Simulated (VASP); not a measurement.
# Ir (Im-3m) in VASP: single point with r2SCAN

Aim: the single point of Ir with r2SCAN.

All numbers are computed with VASP 6.6.1; they aren't measurements. Logs are shortened: lines on timing, memory, paths and dates and some standing lists are left out, and cuts for length are marked.

### Step 1. The cell of the first run

It takes space group Im-3m (No. 229, cubic). The conventional cell has a = 3.076 Å, b = 3.076 Å, c = 3.076 Å, α = 90.00°, β = 90.00°, γ = 90.00°. Within 3.5 Å of Ir (site symmetry m-3m) lie 14 Ir at 2.66 to 3.08 Å.

This isn't the form of Ir at room conditions, which is fcc.

### Step 2. Single point, r2SCAN

File POSCAR:

```
Ir
1.0
   -1.5380992567      1.5380992567      1.5380992567
    1.5380992567     -1.5380992567      1.5380992567
    1.5380992567      1.5380992567     -1.5380992567
Ir
1
Direct
    0.0000000000      0.0000000000      0.0000000000
```

File INCAR.step1:

```
PREC = Accurate ; ENCUT = 550
ISMEAR = 0 ; SIGMA = 0.1
LREAL = False ; LASPH = True
NELM = 120 ; NBANDS = 10
GGA = PE ; ALGO = Normal
EDIFF = 1E-5 ; LWAVE = True
LCHARG = False ; GGA_COMPAT = False
```

File INCAR.step2:

```
PREC = Accurate ; ENCUT = 550
EDIFF = 1E-6 ; ISMEAR = 0
SIGMA = 0.1 ; LREAL = False
LASPH = True ; NELM = 120
ALGO = Normal ; ISIF = 2
LWAVE = False ; LCHARG = True
METAGGA = R2SCAN ; LMIXTAU = True
LELF = True ; LVHAR = True
NBANDS = 10 ; ISTART = 1
GGA_COMPAT = False
```

File KPOINTS:

```
Automatic mesh
0
Gamma
  20 20 20
```

Potentials or basis: VASP PAW PBE potentials, release 64 (Ir).

Run with:

```console
$ cat potpaw_PBE.64/Ir/POTCAR > POTCAR
$ cp INCAR.step1 INCAR
$ mpirun -np 1 vasp_std > vasp.out
$ cp INCAR.step2 INCAR
$ mpirun -np 1 vasp_std > vasp.out
```

OUTCAR:

```text
PREC = Accurate
   ENCUT = 550
   EDIFF = 1E-6
   ISMEAR = 0
   LREAL = False
   LASPH = True
   NELM = 120
   ISIF = 2
   METAGGA = R2SCAN
   ISTART = 1

 ion  position               nearest neighbor table
   1  0.000  0.000  0.000-

  LATTYP: Found a body centered cubic cell.
 ALAT       =     3.0761985134

  Lattice vectors:

 A1 = (  -1.5380992567,   1.5380992567,   1.5380992567)
 A2 = (   1.5380992567,  -1.5380992567,   1.5380992567)
 A3 = (   1.5380992567,   1.5380992567,  -1.5380992567)

Analysis of symmetry for initial positions (statically):
=====================================================================
 Subroutine PRICEL returns:
 Original cell was already a primitive cell.

 Routine SETGRP: Setting up the symmetry group for a
 body centered cubic supercell.

 Subroutine GETGRP returns: Found 48 space group operations
 (whereof 48 operations were pure point group operations)
 out of a pool of 48 trial point group operations.

The static configuration has the point symmetry O_h .

Analysis of symmetry for dynamics (positions and initial velocities):
=====================================================================
 Subroutine PRICEL returns:
 Original cell was already a primitive cell.

 Routine SETGRP: Setting up the symmetry group for a
 body centered cubic supercell.

 Subroutine GETGRP returns: Found 48 space group operations
 (whereof 48 operations were pure point group operations)
 out of a pool of 48 trial point group operations.

The dynamic configuration has the point symmetry O_h .

 Subroutine INISYM returns: Found 48 space group operations
 (whereof 48 operations are pure point group operations),
 and found     1 'primitive' translations

----------------------------------------------------------------------------------------

                                     Primitive cell

  volume of cell :      14.5550

  direct lattice vectors                    reciprocal lattice vectors
    -1.538099257  1.538099257  1.538099257     0.000000000  0.325076550  0.325076550
     1.538099257 -1.538099257  1.538099257     0.325076550  0.000000000  0.325076550
     1.538099257  1.538099257 -1.538099257     0.325076550  0.325076550  0.000000000

  length of vectors
     2.664066060  2.664066060  2.664066060     0.459727666  0.459727666  0.459727666

  position of ions in fractional coordinates (direct lattice)
     0.000000000  0.000000000  0.000000000

  ion indices of the primitive-cell ions
   primitive index   ion index
                 1           1

----------------------------------------------------------------------------------------

 KPOINTS: Automatic mesh

Automatic generation of k-mesh.
 Grid dimensions read from file:
 generate k-points for:   20   20   20

 Generating k-lattice:

  Cartesian coordinates                     Fractional coordinates (reciprocal lattice)
     0.000000000  0.016253828  0.016253828     0.050000000  0.000000000  0.000000000
     0.016253828  0.000000000  0.016253828     0.000000000  0.050000000  0.000000000
     0.016253828  0.016253828  0.000000000     0.000000000  0.000000000  0.050000000

  Length of vectors
     0.022986383  0.022986383  0.022986383

  Shift w.r.t. Gamma in fractional coordinates (k-lattice)
     0.000000000  0.000000000  0.000000000

 Subroutine IBZKPT returns following result:
 ===========================================

 Found    256 irreducible k-points:

 Following reciprocal coordinates:
            Coordinates               Weight
  0.000000  0.000000  0.000000      1.000000
  0.050000  0.000000  0.000000     12.000000
  0.100000  0.000000  0.000000     12.000000
  0.150000  0.000000  0.000000     12.000000
  0.200000  0.000000  0.000000     12.000000
  0.250000  0.000000  0.000000     12.000000
[... 16 lines left out ...]
  0.200000  0.100000  0.000000     48.000000
  0.250000  0.100000 -0.000000     48.000000
 [... further k-points ...]
   k-points           NKPTS =    256   k-points in BZ     NKDIM =    256   number of bands    NBANDS=     10
   number of dos      NEDOS =    301   number of ions     NIONS =      1
   total plane-waves  NPLWV =   8000
   dimension x,y,z NGX =    20 NGY =   20 NGZ =   20
   dimension x,y,z NGXF=    40 NGYF=   40 NGZF=   40
   ions per type =               1
   NGX,Y,Z   is equivalent  to a cutoff of  12.48, 12.48, 12.48 a.u.
   NGXF,Y,Z  is equivalent  to a cutoff of  24.96, 24.96, 24.96 a.u.
 SYSTEM =  unknown system
   PREC   = accura    normal or accurate (medium, high low for compatibility)
   ISTART =      1    job   : 0-new  1-cont  2-samecut
   ICHARG =      0    charge: 1-file 2-atom 10-const
   ISPIN  =      1    spin polarized calculation?
   LNONCOLLINEAR =      F non collinear calculations
   LSORBIT =      F    spin-orbit coupling
   LASPH  =      T    aspherical Exc in radial PAW
   ENCUT  =  550.0 eV  40.42 Ry    6.36 a.u.   5.09  5.09  5.09*2*pi/ulx,y,z
   NELM   =    120;   NELMIN=  2; NELMDL=  0     # of ELM steps
   EDIFF  = 0.1E-05   stopping-criterion for ELM
   LREAL  =      F    real-space projection
   EDIFFG = 0.1E-04   stopping-criterion for IOM
   NSW    =      0    number of steps for IOM
   IBRION =     -1    ionic relax: 0-MD 1-quasi-New 2-CG
   NFREE  =      0    steps in history (QN), initial steepest desc. (CG)
   ISIF   =      2    stress and relaxation
   ISYM   =      2    0-nonsym 1-usesym 2-fastsym
   POTIM  = 0.5000    time-step for ionic-motion
   TEBEG  =    0.0;   TEEND  =   0.0 temperature during run
   PSTRESS=    0.0 pullay stress
   NELECT =       9.0000    total number of electrons
   NUPDOWN=      -1.0000    fix difference up-down
   EMIN   =  10.00;   EMAX   =-10.00  energy-range for DOS
   EFERMI =   0.00;   METHOD = LEGACY
   ISMEAR =     0;   SIGMA  =   0.10  broadening in eV -4-tet -1-fermi 0-gaus
   EFERMI_NEDOS =   21; number of points for ismear=-14 and -15
   IALGO  =     38    algorithm
   IMIX   =      4    mixing-type and parameters
     AMIX     =   0.40;   BMIX     =  1.00
     AMIX_MAG =   1.60;   BMIX_MAG =  1.00
  volume/ion in A,a.u.               =      14.56        98.22
  Fermi-wavevector in a.u.,A,eV,Ry     =   1.394712  2.635624 26.466359  1.945222
  Thomas-Fermi vector in A             =   2.518235
   LORBIT       =      0    0 simple, 1 ext, 2 COOP (PROOUT), +10 PAW based schemes
   METAGGA = R2SCAN    functional components
   LHFCALC =     F    Hartree Fock is set to
   AEXX    =    0.0000 exact exchange contribution
   IVDW    =     0    specifies the selected vdW correction
   LEPSILON=     F    determine dielectric tensor
   LRPA    =     F    only Hartree local field effects (RPA)
 non-spin polarized calculation
 Gauss-broadening in eV      SIGMA  =   0.10
  energy-cutoff  :      550.00
  volume of cell :       14.56
 maximum number of plane-waves:       438
   NGX = 11   NGY = 11   NGZ = 11

 number of electron       9.0000000 magnetization

 Free energy of the ion-electron system (eV)
  ---------------------------------------------------
  ext. energy  EPLUGINS =         0.00000000
  ---------------------------------------------------
  free energy    TOTEN  =       -51.68679630 eV

  energy without entropy =      -51.67282984  energy(sigma->0) =      -51.67981307

 E-fermi :   9.4385     XC(G=0): -15.1106

 val. band max:        9.4352228655   @ k =   0.3000   0.2500   0.1000
 cond. band min:       9.4396898354   @ k =   0.5000   0.0000   0.0000
 fundamental gap:      0.0044669699
 Fermi energy:         9.4384872391

 k-point     1 :       0.0000    0.0000    0.0000
  band No.  band energies     occupation
      1      -1.5064      2.00000
      2       5.7580      2.00000
      3       5.7580      2.00000
      4       5.7580      2.00000
      5       8.8673      2.00000
      6       8.8673      2.00000
      7      27.3689      0.00000
      8      27.3689      0.00000
      9      27.3689      0.00000
     10      38.5948      0.00000

 k-point     2 :       0.0500    0.0000    0.0000
  band No.  band energies     occupation
      1      -1.3864      2.00000
      2       5.7026      2.00000
      3       5.7552      2.00000
      4       5.8634      2.00000
      5       8.7904      2.00000
      6       8.8710      2.00000
      7      27.4393      0.00000
      8      27.5236      0.00000
      9      27.5544      0.00000
     10      37.2976      0.00000

 k-point     3 :       0.1000    0.0000    0.0000
  band No.  band energies     occupation
      1      -1.0358      2.00000
      2       5.5450      2.00000
      3       5.7374      2.00000
      4       6.1762      2.00000
      5       8.6016      2.00000
      6       8.8840      2.00000
      7      27.5933      0.00000
      8      27.8769      0.00000
      9      28.0988      0.00000
     10      35.6209      0.00000

 k-point     4 :       0.1500    0.0000    0.0000
  band No.  band energies     occupation
      1      -0.4850      2.00000
      2       5.3086      2.00000
      3       5.6875      2.00000
      4       6.6854      2.00000
      5       8.4044      2.00000
      6       8.9110      2.00000
      7      27.6380      0.00000
      8      28.0551      0.00000
      9      28.9685      0.00000
     10      34.4230      0.00000

 k-point     5 :       0.2000    0.0000    0.0000
  band No.  band energies     occupation
      1       0.2016      2.00000
      2       5.0248      2.00000
      3       5.6227      2.00000
      4       7.3712      2.00000
      5       8.3011      2.00000
      6       8.9572      2.00000
      7      27.2934      0.00000
      8      27.4592      0.00000
      9      30.1123      0.00000
     10      34.0686      0.00000

 k-point     6 :       0.2500    0.0000    0.0000
  band No.  band energies     occupation
      1       0.9041      2.00000
      2       4.7266      2.00000
      3       5.6551      2.00000
      4       8.2022      2.00000
      5       8.3307      2.00000
      6       9.0250      2.00000
      7      25.9314      0.00000
      8      26.5106      0.00000
      9      31.4637      0.00000
     10      34.1514      0.00000
[... 183 lines left out ...]
 k-point    21 :       0.1000    0.1000    0.0000
  band No.  band energies     occupation
      1      -0.1645      2.00000
      2       5.3035      2.00000
      3       5.4519      2.00000
      4       7.0746      2.00000
      5       8.2434      2.00000
      6       9.0016      2.00000
      7      27.8021      0.00000
      8      28.2192      0.00000
      9      28.8674      0.00000
     10      33.3882      0.00000

 k-point    22 :       0.1500    0.1000   -0.0000
  band No.  band energies     occupation
      1       0.5097      2.00000
      2       5.0622      2.00000
      3       5.3120      2.00000
      4       7.8129      2.00000
      5       8.1239      2.00000
      6       9.0977      2.00000
      7      27.3541      0.00000
      8      27.5280      0.00000
      9      29.6291      0.00000
     10      32.5407      0.00000

 k-point    23 :       0.2000    0.1000    0.0000
  band No.  band energies     occupation
      1       1.2148      2.00000
      2       4.7752      2.00000
      3       5.2835      2.00000
      4       8.1245      2.00000
      5       8.7091      2.00000
      6       9.2009      1.99922
      7      25.7559      0.00000
      8      26.7794      0.00000
      9      30.5617      0.00000
     10      31.3840      0.00000

 k-point    24 :       0.2500    0.1000   -0.0000
  band No.  band energies     occupation
      1       1.7710      2.00000
      2       4.5009      2.00000
      3       5.5149      2.00000
      4       8.2591      2.00000
      5       9.2608      1.98803
      6       9.7430      0.00002
      7      23.7858      0.00000
      8      25.8002      0.00000
      9      29.8711      0.00000
     10      32.0645      0.00000

 [... further k-points ...]

------------------------ aborting loop because EDIFF is reached ----------------------------------------

  FORCE on cell =-STRESS in cart. coord.  units (eV):
  Direction    XX          YY          ZZ          XY          YZ          ZX
  --------------------------------------------------------------------------------------
  -------------------------------------------------------------------------------------
  Total        0.5600166      0.5600166      0.5600166     -0.0000000      0.0000000      0.0000000
  in kB       61.6450767     61.6450767     61.6450767     -0.0000000      0.0000000      0.0000000
  external PRESSURE =      61.6450767 kB  Pullay stress =       0.0000000 kB

 VOLUME and BASIS-vectors are now :
 -----------------------------------------------------------------------------
  energy-cutoff  :      550.00
  volume of cell :       14.56
      direct lattice vectors                 reciprocal lattice vectors
    -1.538099257  1.538099257  1.538099257     0.000000000  0.325076550  0.325076550
     1.538099257 -1.538099257  1.538099257     0.325076550  0.000000000  0.325076550
     1.538099257  1.538099257 -1.538099257     0.325076550  0.325076550  0.000000000

 POSITION                                       TOTAL-FORCE (eV/Angst)
 -----------------------------------------------------------------------------------
      0.00000      0.00000      0.00000         0.000000      0.000000      0.000000
 -----------------------------------------------------------------------------------
    total drift:                                0.000000     -0.000000      0.000000

  FREE ENERGIE OF THE ION-ELECTRON SYSTEM (eV)
  ---------------------------------------------------
  free  energy   TOTEN  =       -51.6867963039 eV

  energy  without entropy=      -51.6728298373  energy(sigma->0) =      -51.67981307
```

It took 1.7 min on 1 thread of Intel Xeon 8481C, shared host; peak memory 0.16 GiB.

What came out:

```
Free energy            : -51.6868 eV
Pressure               : 6.2 GPa
Band gap on the k mesh : zero (an odd number of electrons rules out a gap without spin polarisation)
```

Levels at points of the mesh, in eV from the Fermi level:
```
           k point  band 1  band 2  band 3  band 4  band 5  band 6  band 7  band 8  band 9
(0.00, 0.00, 0.00)  -10.94   -3.68   -3.68   -3.68   -0.57   -0.57   17.93   17.93   17.93
(0.50, 0.00, 0.00)   -7.73   -5.58   -0.73   -0.05    0.00    2.36    8.41   13.83   17.84
(0.50, 0.50, 0.50)   -7.30   -7.30    1.64    1.64    1.64    8.40    8.40    8.40   15.59
```

Caveat: the cell stands under pressure; the PAW data sets were made with another functional, which shifts forces and pressure a little; spin-orbit coupling is left out, which moves the levels of the heavy elements.
